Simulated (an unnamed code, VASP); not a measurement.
## Si2C3 in VASP and in the unnamed code

```
Si C
1.0
     2.66218    0.00000    0.00000
    -1.33109    2.30552    0.00000
     0.00000    0.00000   20.90898
Si C
4 6
Cartesian
  0.0000 1.5370 1.0748
  0.0000 1.5370 3.4983
  1.3311 0.7685 19.8342
  1.3311 0.7685 17.4107
  0.0000 1.5370 18.7199
  0.0000 1.5370 8.5631
  0.0000 1.5370 12.3465
  1.3311 0.7685 2.1891
  1.3311 0.7685 8.5625
  1.3311 0.7685 12.3459
```

Alike in both runs: functional PBE; k mesh 6 × 6 × 1; occupations gaussian, width 0.1 eV; no spin polarisation.

The unnamed code relaxed the structure, and its values are those at the end. VASP's run is a single point on that final structure, the one shown.

|  | VASP | unnamed code |
| --- | --- | --- |
| version | VASP 6.6.1 | unnamed code |
| potentials or method | VASP PAW PBE potentials, release 64 (Si, C) | scalar-relativistic, plane waves, PAW |
| plane-wave cutoff (eV) | 520 | 420 |
| valence electrons in the cell | 40 | 40 |

```tsv
	VASP	unnamed code	unnamed code less VASP
gap on the k mesh at the Fermi level (eV)	none	none	-
pressure (GPa)	-0.1	-0.1	-0.04
rms of the force components (eV/Å)	0.019	0.009	-0.0101
```

A gap of «none» marks a metal or a gap that the smearing closes.

The k mesh is coarse, so the values compare programs but aren't converged.

Cost of the runs:

- unnamed code: 115 s of wall time on 1 thread of an Intel Xeon at 2.7 GHz, started by `dft run input.yaml --threads 1 --pin off --max-ram 2560MiB --backend cpu --events-out ev --progress --plain --runs-dir out`.

Each run was timed once on a shared host, so it is rough. The unnamed code's time covers its whole relaxation, of 25 steps. The unnamed code was a development build. These times show the scale of the cost.
